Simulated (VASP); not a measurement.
A run of VASP 6.6.1 is set up as follows.

INCAR

```
SYSTEM = In3GaN4
ALGO = Normal
EDIFF = 1E-6
ENCUT = 520
GGA = PS
GGA_COMPAT = .False.
ISIF = 2
ISMEAR = -1
LASPH = .True.
LCHARG = .False.
LREAL = .False.
LWAVE = .False.
NBANDS = 46
NELM = 120
PREC = Accurate
SIGMA = 0.05
```

File KPOINTS:

```
k-points
0
Gamma
  6 6 2
  0 0 0
```

The input POSCAR:

```
In3GaN4
1.0
    3.5369287890     -0.0000002887      0.0000000000
   -1.7684641445      3.0630703270      0.0000000000
    0.0000000000      0.0000000000     11.0268712204
Ga In N
1 3 4
Direct
    0.6666670000      0.3333330000      0.2082050000
    0.6666670000      0.3333330000      0.7041520000
    0.3333330000      0.6666670000      0.4447210000
    0.3333330000      0.6666670000      0.9635720000
    0.3333330000      0.6666670000      0.1615410000
    0.3333330000      0.6666670000      0.6412020000
    0.6666670000      0.3333330000      0.3837920000
    0.6666670000      0.3333330000      0.9004610000
```

Potentials or basis: VASP PAW PBE potentials, release 64 (Ga_d, In_d, N).

Command:

```console
$ cat potpaw_PBE.64/Ga_d/POTCAR potpaw_PBE.64/In_d/POTCAR potpaw_PBE.64/N/POTCAR > POTCAR
$ mpirun -np 1 vasp_std > vasp.out
```

Question: Estimate the largest force.

Answer: 0.030 eV/Å.

Question: Predict the band gap on the k mesh.

Answer: Zero (filled and empty bands touch).

Question: Estimate the pressure.

Answer: -4.1 GPa.

Forces in eV/Å, atoms in the order of the input:
```
Ga   0.000  0.000  0.024
In   0.000  0.000 -0.008
In   0.000  0.000  0.001
In   0.000  0.000 -0.011
N    0.000  0.000  0.008
N    0.000  0.000  0.013
N    0.000  0.000 -0.030
N    0.000  0.000  0.003
```

Caveat: the PAW data sets were made with another functional, which shifts forces and pressure a little; spin-orbit coupling is left out, which moves the levels of the heavy elements.

Cost: the PBEsol single point behind this (8 atoms in its input) took 78 s on one MPI rank of AMD EPYC 7R43 (Zen 3). The host was shared with other jobs, which can slow a run.
